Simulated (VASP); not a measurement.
# AlH7 (Pm-3m) in VASP: a series of runs

The runs below take AlH7 through single point, with PBE.

All numbers are computed with VASP 6.6.1; they aren't measurements. Logs are shortened: lines on timing, memory, paths and dates and some standing lists are left out, and cuts for length are marked.

## Step 1: The cell of the first run

Symmetry: Pm-3m, No. 221, cubic system. The conventional cell has a = 4.802 Å, b = 4.802 Å, c = 4.802 Å, α = 90.00°, β = 90.00°, γ = 90.00°. Within 2.6 Å of Al (site symmetry m-3m) lie 6 H at 1.99 Å. H (site symmetry 4mm) has 1 H at 0.82 Å within 1.1 Å. H (site symmetry m-3m) has 24 H at 3.42 Å and 8 Al at 4.16 Å within 4.5 Å.

The cell was generated, and may not be a known phase.

## Step 2: Single point, PBE

File INCAR:

```
ALGO = Normal ; EDIFF = 1E-6
ENCUT = 500 ; GGA = PE
GGA_COMPAT = False ; ISIF = 2
ISMEAR = 0 ; LASPH = True
LCHARG = False ; LREAL = False
LWAVE = False ; NBANDS = 15
NELM = 120 ; PREC = Accurate
SIGMA = 0.2
```

File KPOINTS:

```
k-points
0
Gamma
  4 4 4
```

File POSCAR:

```
AlH7
1.0
    4.8016701552      0.0000000000      0.0000000000
    0.0000000000      4.8016701552      0.0000000000
    0.0000000000      0.0000000000      4.8016701552
Al H
1 7
Direct
    0.5000000000      0.5000000000      0.5000000000
    0.0852073329      0.5000000000      0.5000000000
    0.9147926671      0.5000000000      0.5000000000
    0.5000000000      0.0852073329      0.5000000000
    0.5000000000      0.9147926671      0.5000000000
    0.5000000000      0.5000000000      0.0852073329
    0.5000000000      0.5000000000      0.9147926671
    0.0000000000      0.0000000000      0.0000000000
```

Potentials or basis: VASP PAW PBE potentials, release 64 (Al, H).

Started as:

```bash
$ cat potpaw_PBE.64/Al/POTCAR potpaw_PBE.64/H/POTCAR > POTCAR
$ mpirun -np 1 vasp_std > vasp.out
```

OUTCAR:

```text
EDIFF = 1E-6
   ENCUT = 500
   GGA = PE
   ISIF = 2
   ISMEAR = 0
   LASPH = True
   LREAL = False
   NELM = 120
   PREC = Accurate

 ion  position               nearest neighbor table
   1  0.500  0.500  0.500-   2 1.99   3 1.99   4 1.99   5 1.99   6 1.99   7 1.99
   2  0.085  0.500  0.500-   3 0.82   1 1.99
   3  0.915  0.500  0.500-   2 0.82   1 1.99
   4  0.500  0.085  0.500-   5 0.82   1 1.99
   5  0.500  0.915  0.500-   4 0.82   1 1.99
   6  0.500  0.500  0.085-   7 0.82   1 1.99
   7  0.500  0.500  0.915-   6 0.82   1 1.99
   8  0.000  0.000  0.000-

  LATTYP: Found a simple cubic cell.
 ALAT       =     4.8016701552

  Lattice vectors:

 A1 = (   4.8016701552,   0.0000000000,   0.0000000000)
 A2 = (   0.0000000000,   4.8016701552,   0.0000000000)
 A3 = (   0.0000000000,   0.0000000000,   4.8016701552)

Analysis of symmetry for initial positions (statically):
=====================================================================
 Subroutine PRICEL returns:
 Original cell was already a primitive cell.

 Routine SETGRP: Setting up the symmetry group for a
 simple cubic supercell.

 Subroutine GETGRP returns: Found 48 space group operations
 (whereof 48 operations were pure point group operations)
 out of a pool of 48 trial point group operations.

The static configuration has the point symmetry O_h .

Analysis of symmetry for dynamics (positions and initial velocities):
=====================================================================
 Subroutine PRICEL returns:
 Original cell was already a primitive cell.

 Routine SETGRP: Setting up the symmetry group for a
 simple cubic supercell.

 Subroutine GETGRP returns: Found 48 space group operations
 (whereof 48 operations were pure point group operations)
 out of a pool of 48 trial point group operations.

The dynamic configuration has the point symmetry O_h .

 Subroutine INISYM returns: Found 48 space group operations
 (whereof 48 operations are pure point group operations),
 and found     1 'primitive' translations

----------------------------------------------------------------------------------------

                                     Primitive cell

  volume of cell :     110.7075

  direct lattice vectors                    reciprocal lattice vectors
     4.801670155  0.000000000  0.000000000     0.208260869  0.000000000  0.000000000
     0.000000000  4.801670155  0.000000000     0.000000000  0.208260869  0.000000000
     0.000000000  0.000000000  4.801670155     0.000000000  0.000000000  0.208260869

  length of vectors
     4.801670155  4.801670155  4.801670155     0.208260869  0.208260869  0.208260869

  position of ions in fractional coordinates (direct lattice)
     0.500000000  0.500000000  0.500000000
     0.085207333  0.500000000  0.500000000
     0.914792667  0.500000000  0.500000000
     0.500000000  0.085207333  0.500000000
     0.500000000  0.914792667  0.500000000
     0.500000000  0.500000000  0.085207333
     0.500000000  0.500000000  0.914792667
     0.000000000  0.000000000  0.000000000

  ion indices of the primitive-cell ions
   primitive index   ion index
                 1           1
                 2           2
                 3           3
                 4           4
                 5           5
                 6           6
                 7           7
                 8           8

----------------------------------------------------------------------------------------

 KPOINTS: k-points

Automatic generation of k-mesh.
 Grid dimensions read from file:
 generate k-points for:    4    4    4

 Generating k-lattice:

  Cartesian coordinates                     Fractional coordinates (reciprocal lattice)
     0.052065217  0.000000000  0.000000000     0.250000000  0.000000000  0.000000000
     0.000000000  0.052065217  0.000000000     0.000000000  0.250000000  0.000000000
     0.000000000  0.000000000  0.052065217     0.000000000  0.000000000  0.250000000

  Length of vectors
     0.052065217  0.052065217  0.052065217

  Shift w.r.t. Gamma in fractional coordinates (k-lattice)
     0.000000000  0.000000000  0.000000000

 Subroutine IBZKPT returns following result:
 ===========================================

 Found     10 irreducible k-points:

 Following reciprocal coordinates:
            Coordinates               Weight
  0.000000  0.000000  0.000000      1.000000
  0.250000  0.000000  0.000000      6.000000
  0.500000  0.000000  0.000000      3.000000
  0.250000  0.250000  0.000000     12.000000
  0.500000  0.250000  0.000000     12.000000
  0.500000  0.500000  0.000000      3.000000
  0.250000  0.250000  0.250000      8.000000
  0.500000  0.250000  0.250000     12.000000
  0.500000  0.500000  0.250000      6.000000
  0.500000  0.500000  0.500000      1.000000
   k-points           NKPTS =     10   k-points in BZ     NKDIM =     10   number of bands    NBANDS=     15
   number of dos      NEDOS =    301   number of ions     NIONS =      8
   total plane-waves  NPLWV =  46656
   dimension x,y,z NGX =    36 NGY =   36 NGZ =   36
   dimension x,y,z NGXF=    72 NGYF=   72 NGZF=   72
   ions per type =               1   7
   NGX,Y,Z   is equivalent  to a cutoff of  12.46, 12.46, 12.46 a.u.
   NGXF,Y,Z  is equivalent  to a cutoff of  24.93, 24.93, 24.93 a.u.
 SYSTEM =  unknown system
   PREC   = accura    normal or accurate (medium, high low for compatibility)
   ISTART =      0    job   : 0-new  1-cont  2-samecut
   ICHARG =      2    charge: 1-file 2-atom 10-const
   ISPIN  =      1    spin polarized calculation?
   LNONCOLLINEAR =      F non collinear calculations
   LSORBIT =      F    spin-orbit coupling
   LASPH  =      T    aspherical Exc in radial PAW
   ENCUT  =  500.0 eV  36.75 Ry    6.06 a.u.   8.75  8.75  8.75*2*pi/ulx,y,z
   NELM   =    120;   NELMIN=  2; NELMDL= -5     # of ELM steps
   EDIFF  = 0.1E-05   stopping-criterion for ELM
   LREAL  =      F    real-space projection
   EDIFFG = 0.1E-04   stopping-criterion for IOM
   NSW    =      0    number of steps for IOM
   IBRION =     -1    ionic relax: 0-MD 1-quasi-New 2-CG
   NFREE  =      0    steps in history (QN), initial steepest desc. (CG)
   ISIF   =      2    stress and relaxation
   ISYM   =      2    0-nonsym 1-usesym 2-fastsym
   POTIM  = 0.5000    time-step for ionic-motion
   TEBEG  =    0.0;   TEEND  =   0.0 temperature during run
   PSTRESS=    0.0 pullay stress
   NELECT =      10.0000    total number of electrons
   NUPDOWN=      -1.0000    fix difference up-down
   EMIN   =  10.00;   EMAX   =-10.00  energy-range for DOS
   EFERMI =   0.00;   METHOD = LEGACY
   ISMEAR =     0;   SIGMA  =   0.20  broadening in eV -4-tet -1-fermi 0-gaus
   EFERMI_NEDOS =   21; number of points for ismear=-14 and -15
   IALGO  =     38    algorithm
   IMIX   =      4    mixing-type and parameters
     AMIX     =   0.40;   BMIX     =  1.00
     AMIX_MAG =   1.60;   BMIX_MAG =  1.00
  volume/ion in A,a.u.               =      13.84        93.39
  Fermi-wavevector in a.u.,A,eV,Ry     =   0.734541  1.388081  7.341023  0.539550
  Thomas-Fermi vector in A             =   1.827519
   LORBIT       =      0    0 simple, 1 ext, 2 COOP (PROOUT), +10 PAW based schemes
   GGA     = PE    functional components
   LHFCALC =     F    Hartree Fock is set to
   AEXX    =    0.0000 exact exchange contribution
   IVDW    =     0    specifies the selected vdW correction
   LEPSILON=     F    determine dielectric tensor
   LRPA    =     F    only Hartree local field effects (RPA)
 non-spin polarized calculation
 Gauss-broadening in eV      SIGMA  =   0.20
  energy-cutoff  :      500.00
  volume of cell :      110.71
 maximum number of plane-waves:      2832
 NGX is ok and might be reduce to    36

 number of electron      10.0000000 magnetization

 number of electron       9.9999991 magnetization

 Free energy of the ion-electron system (eV)
  ---------------------------------------------------
  ext. energy  EPLUGINS =         0.00000000
  ---------------------------------------------------
  free energy    TOTEN  =       -22.09449011 eV

  energy without entropy =      -21.94594462  energy(sigma->0) =      -22.02021737

 E-fermi :  -1.5345     XC(G=0):  -6.0907

 val. band max:       -1.5636360221   @ k =   0.2500   0.0000   0.0000
 cond. band min:      -1.5016569849   @ k =   0.2500   0.0000   0.0000
 fundamental gap:      0.0619790372
 Fermi energy:        -1.5345414362

 k-point     1 :       0.0000    0.0000    0.0000
  band No.  band energies     occupation
      1     -10.9256      2.00000
      2      -8.3586      2.00000
      3      -8.3586      2.00000
      4      -1.6522      1.59469
      5      -1.6522      1.59469
      6      -1.6522      1.59469
      7      -1.5944      1.32777
      8      -0.3472      0.00000
      9       6.6642      0.00000
     10       6.6642      0.00000
     11       6.6642      0.00000
     12       7.3016      0.00000
     13       7.5465      0.00000
     14       7.5465      0.00000
     15       7.5465      0.00000

 k-point     2 :       0.2500    0.0000    0.0000
  band No.  band energies     occupation
      1     -10.7054      2.00000
      2      -8.7054      2.00000
      3      -8.3498      2.00000
      4      -2.5142      2.00000
      5      -1.5636      1.16300
      6      -1.5636      1.16300
      7      -1.5017      0.81613
      8       1.3075      0.00000
      9       5.3293      0.00000
     10       5.3293      0.00000
     11       6.1376      0.00000
     12       6.6784      0.00000
     13       6.9567      0.00000
     14       7.6947      0.00000
     15       7.9087      0.00000

 k-point     3 :       0.5000    0.0000    0.0000
  band No.  band energies     occupation
      1     -10.3765      2.00000
      2      -9.1620      2.00000
      3      -8.3410      2.00000
      4      -2.7555      2.00000
      5      -1.6882      1.72277
      6      -1.4678      0.63697
      7      -1.4678      0.63697
      8       3.1963      0.00000
      9       4.5910      0.00000
     10       4.5910      0.00000
     11       5.6525      0.00000
     12       6.3323      0.00000
     13       6.3959      0.00000
     14       7.6956      0.00000
     15       7.8659      0.00000

 k-point     4 :       0.2500    0.2500    0.0000
  band No.  band energies     occupation
      1     -10.4785      2.00000
      2      -8.7763      2.00000
      3      -8.5605      2.00000
      4      -3.5145      2.00000
      5      -1.6179      1.44434
      6      -1.4794      0.69667
      7      -0.0970      0.00000
      8       1.8990      0.00000
      9       4.3253      0.00000
     10       5.2801      0.00000
     11       5.3714      0.00000
     12       5.9159      0.00000
     13       6.1557      0.00000
     14       8.5717      0.00000
     15       8.8007      0.00000
[... 55 lines left out ...]
 k-point     8 :       0.5000    0.2500    0.2500
  band No.  band energies     occupation
      1      -9.8799      2.00000
      2      -9.1203      2.00000
      3      -8.7485      2.00000
      4      -4.9879      2.00000
      5      -1.6508      1.58881
      6       0.1190      0.00000
      7       0.9528      0.00000
      8       2.9955      0.00000
      9       3.0223      0.00000
     10       3.6587      0.00000
     11       4.5690      0.00000
     12       5.8251      0.00000
     13       7.4713      0.00000
     14       7.7542      0.00000
     15       7.8987      0.00000

 k-point     9 :       0.5000    0.5000    0.2500
  band No.  band energies     occupation
      1      -9.4185      2.00000
      2      -9.1006      2.00000
      3      -9.1006      2.00000
      4      -5.6449      2.00000
      5      -1.5887      1.29809
      6       0.5522      0.00000
      7       2.5888      0.00000
      8       2.5888      0.00000
      9       2.8567      0.00000
     10       3.5881      0.00000
     11       4.2187      0.00000
     12       4.2187      0.00000
     13       7.1640      0.00000
     14       8.3580      0.00000
     15       8.3580      0.00000

 k-point    10 :       0.5000    0.5000    0.5000
  band No.  band energies     occupation
      1      -9.0832      2.00000
      2      -9.0832      2.00000
      3      -9.0832      2.00000
      4      -6.5511      2.00000
      5      -1.4068      0.36643
      6       2.2465      0.00000
      7       2.2465      0.00000
      8       2.2465      0.00000
      9       3.6116      0.00000
     10       3.6116      0.00000
     11       3.9908      0.00000
     12       3.9908      0.00000
     13       3.9908      0.00000
     14      10.3598      0.00000
     15      11.3408      0.00000

------------------------ aborting loop because EDIFF is reached ----------------------------------------

  FORCE on cell =-STRESS in cart. coord.  units (eV):
  Direction    XX          YY          ZZ          XY          YZ          ZX
  --------------------------------------------------------------------------------------
  -------------------------------------------------------------------------------------
  Total        0.2042004      0.2042004      0.2042004      0.0000000      0.0000000     -0.0000000
  in kB        2.9552219      2.9552219      2.9552219      0.0000000      0.0000000     -0.0000000
  external PRESSURE =       2.9552219 kB  Pullay stress =       0.0000000 kB

 VOLUME and BASIS-vectors are now :
 -----------------------------------------------------------------------------
  energy-cutoff  :      500.00
  volume of cell :      110.71
      direct lattice vectors                 reciprocal lattice vectors
     4.801670155  0.000000000  0.000000000     0.208260869  0.000000000  0.000000000
     0.000000000  4.801670155  0.000000000     0.000000000  0.208260869  0.000000000
     0.000000000  0.000000000  4.801670155     0.000000000  0.000000000  0.208260869

 POSITION                                       TOTAL-FORCE (eV/Angst)
 -----------------------------------------------------------------------------------
      2.40084      2.40084      2.40084         0.000000      0.000000     -0.000000
      0.40914      2.40084      2.40084        -0.027077      0.000000     -0.000000
      4.39253      2.40084      2.40084         0.027077     -0.000000     -0.000000
      2.40084      0.40914      2.40084         0.000000     -0.027077     -0.000000
      2.40084      4.39253      2.40084        -0.000000      0.027077     -0.000000
      2.40084      2.40084      0.40914         0.000000      0.000000     -0.027077
      2.40084      2.40084      4.39253        -0.000000     -0.000000      0.027077
      0.00000      0.00000      0.00000         0.000000      0.000000     -0.000000
 -----------------------------------------------------------------------------------
    total drift:                                0.000000      0.000000      0.000000

  FREE ENERGIE OF THE ION-ELECTRON SYSTEM (eV)
  ---------------------------------------------------
  free  energy   TOTEN  =       -22.0944901113 eV

  energy  without entropy=      -21.9459446213  energy(sigma->0) =      -22.02021737
```

It took 27 s on 1 thread of Intel Xeon (Emerald Rapids), shared host; peak memory 0.2 GiB.

Results:

* Free energy: -22.0945 eV
* Pressure: 0.3 GPa
* Largest force: 0.027 eV/Å
* Band gap on the k mesh: zero (bands 5 and 6 overlap by 0.25 eV)

Forces in eV/Å, atoms in the order of the input:
```
Al   0.000  0.000  0.000
H   -0.027  0.000  0.000
H    0.027  0.000  0.000
H    0.000 -0.027  0.000
H    0.000  0.027  0.000
H    0.000  0.000 -0.027
H    0.000  0.000  0.027
H    0.000  0.000  0.000
```

Levels at points of the mesh, in eV from the Fermi level:
| k point | band 3 | band 4 | band 5 | band 6 | band 7 | band 8 |
| --- | --- | --- | --- | --- | --- | --- |
| (0.00, 0.00, 0.00) | -6.82 | -0.12 | -0.12 | -0.12 | -0.06 | 1.19 |
| (0.50, 0.00, 0.00) | -6.81 | -1.22 | -0.15 | 0.07 | 0.07 | 4.73 |
| (0.50, 0.50, 0.00) | -7.58 | -2.93 | -0.21 | 0.23 | 4.43 | 4.43 |
| (0.50, 0.50, 0.50) | -7.55 | -5.02 | 0.13 | 3.78 | 3.78 | 3.78 |

(Continued in part 2 of 2.)

The gap in the log of VASP goes by the Fermi energy; the results here count the filled bands.